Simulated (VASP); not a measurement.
A run of VASP 6.6.1:

Contents of INCAR:

```
SYSTEM = Bi2Se3
PREC = Accurate ; ENCUT = 520
EDIFF = 1E-6 ; ISMEAR = 0
SIGMA = 0.05 ; LREAL = .FALSE.
LASPH = .TRUE. ; NELM = 100
ALGO = Normal ; ISIF = 2
LWAVE = .FALSE. ; LCHARG = .FALSE.
GGA = PE ; NBANDS = 32
```

Contents of KPOINTS:

```
Automatic mesh
0
G
  6 6 6
  0 0 0
```

File POSCAR:

```
Bi2Se3
1.0
    2.1459979013      1.2389924660     10.9557311256
   -2.1459979013      1.2389924660     10.9557311256
    0.0000000000     -2.4779849320     10.9557311256
Bi Se
2 3
Direct
    0.3955941725      0.3955941725      0.3955941725
    0.6044058275      0.6044058275      0.6044058275
    0.0000000000      0.0000000000      0.0000000000
    0.2210304535      0.2210304535      0.2210304535
    0.7789695465      0.7789695465      0.7789695465
```

Potentials or basis: VASP PAW PBE potentials, release 64 (Bi_d, Se).

The run is started by

```bash
$ cat potpaw_PBE.64/Bi_d/POTCAR potpaw_PBE.64/Se/POTCAR > POTCAR
$ mpirun -np 1 vasp_std > vasp.out
```

Hardware: 1 thread of Intel(R) Xeon(R) 6975P-C (Granite Rapids) (shared host).

**Question.** How long does it take, and how much memory?

**Answer.** Run time: 11 min on 1 thread of Intel(R) Xeon(R) 6975P-C (Granite Rapids), on a shared host, peak memory 1.1 GiB. Counts: scf iterations 13, k points 32.
